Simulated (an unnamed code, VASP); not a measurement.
SiC in VASP and in the unnamed code

```
CELL_PARAMETERS angstrom
1.53890 -2.66750 0.00000
1.53890 2.66750 0.00000
0.00000 0.00000 15.12190
ATOMIC_POSITIONS crystal
Si 0.16666 0.83334 0.85772
Si 0.83334 0.16666 0.35772
Si 0.50011 0.49989 0.52451
Si 0.49989 0.50011 0.02451
Si 0.83344 0.16656 0.69123
Si 0.16656 0.83344 0.19123
C 0.50018 0.49982 0.64981
C 0.49982 0.50018 0.14981
C 0.16662 0.83338 0.98268
C 0.83338 0.16662 0.48268
C 0.83340 0.16660 0.81619
C 0.16660 0.83340 0.31619
```

Alike in both runs: task electric field gradients; functional PBEsol; k mesh 16 × 16 × 3; occupations fermi-dirac, width 0.02 eV; no spin polarisation.

```csv
,VASP,unnamed code
version,VASP 6.6.1,unnamed code
potentials or method,"VASP PAW PBE potentials, release 64 (Si, C)","plane-wave PAW, scalar-relativistic"
plane-wave cutoff (eV),520,420
valence electrons in the cell,48,48
```

The unnamed code gave:

* gap on the k mesh at the Fermi level (eV): 1.91
* pressure (GPa): -0.2
* traceless stress, the component that is largest in VASP (GPa): -0.31
* size of Vzz on the site where it differs most (V/Å²): 0.5

**Question.** Estimate VASP's values.

**Answer.** gap on the k mesh at the Fermi level (eV): 1.90; pressure (GPa): 0.1; traceless stress, the component that is largest in VASP (GPa): -0.31; size of Vzz on the site where it differs most (V/Å²): 0.4.

VASP's potentials were made for PBE, not for PBEsol. With one functional, cell and mesh, what is left measures potentials, basis and numerics.

Cost of the runs:

- unnamed code: 15 s of wall time on 4 threads of an Intel Xeon Platinum 8375C (Ice Lake), started by `dft run input.yaml --threads 4 --pin off --max-ram 8192MiB --backend cpu --events-out ev --progress --plain --runs-dir out`.

Each time is that of a single run on a shared host, so it is rough. A run may also have computed things that aren't shown. The unnamed code was a development build.
